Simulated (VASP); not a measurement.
Wanted: the native input for a VASP 6.6.1 run.

```
Task                   : single point
Functional             : PBE
Dispersion             : D3(BJ)
Potentials or basis    : VASP PAW PBE potentials, release 64 (W_sv)
Cutoff                 : 400 eV
k mesh                 : 10 × 10 × 1
Occupations            : methfessel-paxton, width 0.1 eV
Spin                   : no spin polarisation
Dipole correction      : yes
Further INCAR settings : ALGO = Normal; EDIFF = 1e-06; NBANDS = 36; NELMDL = -8
```

The structure of W lies in POSCAR:

```
W
1.0
    3.1954001040      0.0000000000      0.0000000000
    0.0000000000      3.1954001040      0.0000000000
    0.0000000000      0.0000000000     25.0151986598
W
4
Direct
    0.0000000000      0.0000000000      0.5598081611
    0.5000000000      0.5000000000      0.6186329454
    0.0000000000      0.0000000000      0.6841869422
    0.5000000000      0.5000000000      0.7387594593
```

One way to write it, as run:

INCAR

```
SYSTEM = W
PREC     = Accurate       ! precision mode
ENCUT    = 400            ! plane-wave cutoff, eV
EDIFF    = 1E-6           ! SCF threshold, eV
ISMEAR   = 1              ! smearing method
SIGMA    = 0.1            ! smearing width, eV
LREAL    = .FALSE.        ! projectors in reciprocal space
LASPH    = .TRUE.         ! aspherical terms in the spheres
NELM     = 120            ! most SCF steps
ALGO     = Normal         ! electronic algorithm
ISIF     = 2              ! what is computed and relaxed
LWAVE    = .FALSE.        ! write WAVECAR
LCHARG   = .FALSE.        ! write CHGCAR
LDIPOL   = .TRUE.       
IDIPOL   = 3            
DIPOL    = 0.5 0.5 0.650
GGA      = PE             ! functional
IVDW     = 12             ! dispersion correction
NBANDS   = 36             ! bands
GGA_COMPAT= .FALSE.      
NELMDL   = -8
```

KPOINTS

```
regular mesh
0
G
  10 10 1
  0 0 0
```

Potentials or basis: VASP PAW PBE potentials, release 64 (W_sv).

Run with:

```sh
$ cat potpaw_PBE.64/W_sv/POTCAR > POTCAR
$ mpirun -np 1 vasp_std > vasp.out
```

Results of the run:

| Item | Value |
| --- | --- |
| Largest force | 1.711 eV/Å |
| Band gap on the k mesh | zero (bands 28 and 29 overlap by 1.75 eV) |
| Dispersion energy per atom | -0.415 eV |

Caveat: spin-orbit coupling is left out, which moves the levels of the heavy elements.

Run time: 4.5 min on 1 thread of Intel(R) Xeon(R) Platinum 8488C (Sapphire Rapids), on a shared host, peak memory 0.34 GiB.
